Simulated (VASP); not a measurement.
Input of a VASP 6.6.1 run:

File INCAR:

```
SYSTEM = Y
  PREC = Accurate
  ENCUT = 500
  EDIFF = 1E-7
  ISMEAR = 0
  SIGMA = 0.1
  LREAL = .FALSE.
  LASPH = .TRUE.
  NELM = 120
  ALGO = Normal
  ISIF = 3
  LWAVE = .FALSE.
  LCHARG = .FALSE.
  GGA = PS
  IBRION = 2
  NSW = 50
  EDIFFG = -0.03
  GGA_COMPAT = .FALSE.
  NELMIN = 4
```

The input KPOINTS:

```
Automatic mesh
0
G
  7 7 4
  0 0 0
```

POSCAR

```
Y
1.0
    3.6474000000      0.0000000000      0.0000000000
   -1.8237000000      3.1587410000      0.0000000000
    0.0000000000      0.0000000000      5.7306000000
Y
2
Direct
    0.3333333333      0.6666666667      0.2500000000
    0.6666666667      0.3333333333      0.7500000000
```

Potentials or basis: VASP PAW PBE potentials, release 64 (Y_sv).

Run with:

```console
$ cat potpaw_PBE.64/Y_sv/POTCAR > POTCAR
$ mpirun -np 1 vasp_std > vasp.out
```

Task: What does it give for the band gap on the k mesh?

Result: Zero (bands 11 and 12 overlap by 1.62 eV).

Task: Estimate the relaxed volume.

Result: 31.40 Å³/atom.

Task: Predict the relaxed cell.

Result: a = 3.606 Å, b = 3.606 Å, c = 5.577 Å, α = 90.00°, β = 90.00°, γ = 120.00°.

Task: Estimate the space group after relaxing (to 0.1 Å).

Result: P6_3/mmc (No. 194).

The path:
| step | energy change (eV) | largest force (eV/Å) | pressure (GPa) | volume (Å³) |
| --- | --- | --- | --- | --- |
| 1 | 0.0000 | 0.0000 | -2.09 | 66.02 |
| 2 | -0.0225 | 0.0000 | 0.52 | 62.00 |
| 3 | -0.0236 | 0.0000 | 0.05 | 62.66 |
| 4 | -0.0236 | 0.0000 | -0.02 | 62.73 |
| 5 | -0.0239 | 0.0000 | -0.02 | 62.76 |
| 6 | -0.0241 | 0.0000 | -0.04 | 62.80 |

Caveat: the PAW data sets were made with another functional, which shifts forces and pressure a little.

The PBEsol cell relaxation behind this (2 atoms in its input) took 1.8 min (wall time) on one MPI rank of Intel Xeon 8481C. The host was shared, so the time is rough.
